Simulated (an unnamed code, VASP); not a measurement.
## WC in VASP and in the unnamed code

File INCAR:

```
SYSTEM = WC
PREC     = Accurate       ! precision mode
ENCUT    = 600            ! plane-wave cutoff, eV
EDIFF    = 1E-6           ! SCF threshold, eV
ISMEAR   = -1             ! smearing method
SIGMA    = 0.05           ! smearing width, eV
LREAL    = .FALSE.        ! projectors in reciprocal space
LASPH    = .TRUE.         ! aspherical terms in the spheres
NELM     = 80             ! most SCF steps
ALGO     = Normal         ! electronic algorithm
ISIF     = 3              ! what is computed and relaxed
LWAVE    = .FALSE.        ! write WAVECAR
LCHARG   = .FALSE.        ! write CHGCAR
GGA      = PS             ! functional
IVDW     = 12             ! dispersion correction
IBRION   = 2              ! ionic algorithm
NSW      = 60             ! ionic steps
EDIFFG   = -0.01          ! ionic threshold
```

The input KPOINTS:

```
Automatic mesh
0
G
  10 10 6
  0 0 0
```

POSCAR

```
WC
1.0
    1.6403461100     -2.1180379000      0.0000000000
    1.6403461100      2.1180379000      0.0000000000
    0.0000000000      0.0000000000      4.3094211000
W C
1 1
Direct
    0.5000000000      0.5000000000      0.5000000000
    0.0000000000      0.0000000000      0.0000000000
```

Contents of input.yaml:

```yaml
crystal:
  lattice:
    - [1.64034611, -2.1180379, 0.0]
    - [1.64034611, 2.1180379, 0.0]
    - [0.0, 0.0, 4.3094211]
  atoms:
    - { symbol: W, position: [0.5, 0.5, 0.5] }
    - { symbol: C, position: [0.0, 0.0, 0.0] }
hamiltonian:
  xc: pbesol
  pseudopotentials: { kind: paw }
  dispersion: d3bj
kpoints:
  mp_grid: { grid: [10, 10, 6] }
scf:
  occupations: { method: fermi_dirac, width: 0.05 }
output:
  forces: true
  stress: true
  eigenvalues: true
relax:
  f_tol: 0.01
  max_steps: 40
  cell: { stress_tol: 0.05 }
```

Alike in both runs: task relaxation of cell and atoms; functional PBEsol; dispersion D3(BJ); k mesh 10 × 10 × 6; occupations fermi-dirac, width 0.05 eV; no spin polarisation.

|  | VASP | unnamed code |
| --- | --- | --- |
| version | VASP 6.6.1 | unnamed code |
| potentials or method | VASP PAW PBE potentials, release 64 (W_sv, C) | unnamed-code PAW |
| plane-wave cutoff (eV) | 600 | 420 |
| valence electrons in the cell | 18 | 18 |

|  | VASP | unnamed code | unnamed code less VASP |
| --- | --- | --- | --- |
| gap on the k mesh at the Fermi level, each at its own relaxed structure (eV) | none | none | - |
| relaxed volume (Å³/atom) | 11.07 | 11.04 | -0.029 |
| relaxed cell length with the largest relative difference (Å) | 2.989 | 2.986 | -0.0032 |

VASP's potentials were made for PBE, not for PBEsol. A gap of «none» marks a metal or a gap that the smearing closes.

Spin-orbit coupling is off throughout. Noted on VASP's run: the volume moved by over 15 %. Noted on the unnamed code's run: the volume moved by over 15 %; the plane-wave basis is chosen anew once the cell has moved, so the energies of steps on either side of that aren't comparable.

How long it took:

- unnamed code: 30 s of wall time on 2 threads of an Arm Neoverse V1, started by `dft run input.yaml --threads 2 --pin off --max-ram 5632MiB --backend cpu --events-out ev --progress --plain --runs-dir out`.

Each run was timed once on a host shared with other jobs, which can slow it. The unnamed code's time covers its whole relaxation, of 18 steps. The unnamed code was a development build. These times show the scale of the cost.
